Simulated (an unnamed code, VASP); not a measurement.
Two plane-wave programs on Ba2Hf2O

```
Ba Hf O
1.0
     3.52846    0.00000    0.00000
    -1.76423    3.05573    0.00000
     0.00000    0.00000   12.46705
Ba Hf O
2 2 1
Direct
  0.00000 0.00000 0.15806
  0.00000 0.00000 0.84194
  0.33333 0.66667 0.58956
  0.66667 0.33333 0.41044
  0.00000 0.00000 0.50000
```

Alike in both runs: functional PBE; k mesh 12 × 12 × 4; occupations gaussian, width 0.1 eV; no spin polarisation.

The unnamed code relaxed the structure, and its values are those at the end. VASP's run is a single point on that final structure, the one shown.

```csv
,VASP,unnamed code
version,VASP 6.6.1,unnamed code
potentials or method,"VASP PAW PBE potentials, release 64 (Ba_sv, Hf_pv, O)","scalar-relativistic, plane waves, PAW"
plane-wave cutoff (eV),520,420
valence electrons in the cell,46,78
```

The unnamed code gave:

```
gap on the k mesh at the Fermi level (eV) : none
pressure (GPa)                            : 0.0
rms of the force components (eV/Å)        : 0.001
```

Task: Which values does VASP return?

Result: gap on the k mesh at the Fermi level (eV): none; pressure (GPa): -0.1; rms of the force components (eV/Å): 0.068.

A gap of «none» marks a metal or a gap that the smearing closes. The functional is the same, so the differences come from potentials, cutoffs and numerics. VASP's potentials hold 46 valence electrons a cell and the unnamed code's 78, so a difference there can come from the potentials and not from the codes.

Neither program's run includes spin-orbit coupling.

Cost of the runs:

- unnamed code: 223 s of wall time on 1 thread of an AMD EPYC (Zen 3), started by `dft run input.yaml --threads 1 --pin off --max-ram 2560MiB --backend cpu --events-out ev --progress --plain --runs-dir out`.

Each run was timed once on a shared host, so it is rough. The unnamed code's time covers its whole relaxation, of 4 steps. The unnamed code was a development build. These times show the scale of the cost.
